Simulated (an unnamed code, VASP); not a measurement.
# Bi3S5: VASP beside the unnamed code

The input INCAR:

```
SYSTEM = Bi3S5
PREC = Accurate ; ENCUT = 600
EDIFF = 1E-6 ; ISMEAR = 0
SIGMA = 0.1 ; LREAL = .FALSE.
LASPH = .TRUE. ; NELM = 80
ALGO = Normal ; ISIF = 3
LWAVE = .FALSE. ; LCHARG = .FALSE.
GGA = PE ; IBRION = 2
NSW = 90 ; EDIFFG = -0.04
```

File KPOINTS:

```
regular mesh
0
G
  3 3 6
  0 0 0
```

POSCAR

```
Bi3S5
1.0
    7.7213463699      0.0000000000      0.0000000000
   -3.8606731849      6.6868821077      0.0000000000
    0.0000000000      0.0000000000      3.5930970639
Bi S
3 5
Direct
    0.6764462037      0.0000000000      0.5000000000
    0.0000000000      0.6764462037      0.5000000000
    0.3235537963      0.3235537963      0.5000000000
    0.2515442323      0.0000000000      0.0000000000
    0.0000000000      0.2515442323      0.0000000000
    0.7484557677      0.7484557677      0.0000000000
    0.3333333333      0.6666666667      0.0000000000
    0.6666666667      0.3333333333      0.0000000000
```

Input for the unnamed code:

```yaml
crystal:
  lattice:
    - [7.7213463699, 0.0, 0.0]
    - [-3.8606731849, 6.6868821077, 0.0]
    - [0.0, 0.0, 3.5930970639]
  atoms:
    - { symbol: Bi, position: [0.6764462037, 0.0, 0.5] }
    - { symbol: Bi, position: [0.0, 0.6764462037, 0.5] }
    - { symbol: Bi, position: [0.3235537963, 0.3235537963, 0.5] }
    - { symbol: S, position: [0.2515442323, 0.0, 0.0] }
    - { symbol: S, position: [0.0, 0.2515442323, 0.0] }
    - { symbol: S, position: [0.7484557677, 0.7484557677, 0.0] }
    - { symbol: S, position: [0.3333333333, 0.6666666667, 0.0] }
    - { symbol: S, position: [0.6666666667, 0.3333333333, 0.0] }
basis:
  ecutwfc: 420
kpoints:
  mp_grid: { grid: [3, 3, 6] }
hamiltonian:
  xc: pbe
scf:
  occupations: { method: gaussian, width: 0.1 }
  lower_state_search: "off"
output:
  forces: true
  stress: true
  eigenvalues: true
relax:
  adjacent_minimum: "off"
  f_tol: 0.04
  max_steps: 70
  cell: { stress_tol: 0.4 }
```

Change from the starting cell: species swapped into the Ce3Pd5 type (P-62m, No. 189).

Alike in both runs: task relaxation of cell and atoms; functional PBE; k mesh 3 × 3 × 6; occupations gaussian, width 0.1 eV; no spin polarisation.

|  | VASP | unnamed code |
| --- | --- | --- |
| version | VASP 6.6.1 | unnamed code |
| potentials or method | VASP PAW PBE potentials, release 64 (Bi_d, S) | scalar-relativistic, plane waves, PAW |
| plane-wave cutoff (eV) | 600 | 420 |
| valence electrons in the cell | 75 | 75 |

|  | VASP | unnamed code | unnamed code less VASP |
| --- | --- | --- | --- |
| gap on the k mesh at the Fermi level, each at its own relaxed structure (eV) | none | none | - |
| relaxed volume (Å³/atom) | 23.16 | 23.13 | -0.032 |
| relaxed length of the cell vector where the two differ most in proportion (Å) | 7.739 | 7.733 | -0.0061 |

A gap of «none» marks a metal or a gap that the smearing closes.

Spin-orbit coupling is off throughout.

Run times:

- unnamed code: 30 s of wall time on 1 thread of an Intel Xeon Platinum 8375C (Ice Lake), started by `dft run input.yaml --threads 1 --pin off --max-ram 2560MiB --backend cpu --events-out ev --progress --plain --runs-dir out`.

Each run was timed once on a shared host, so it is rough. The unnamed code's time covers its whole relaxation, of 4 steps. The unnamed code was a development build. These times show the scale of the cost.
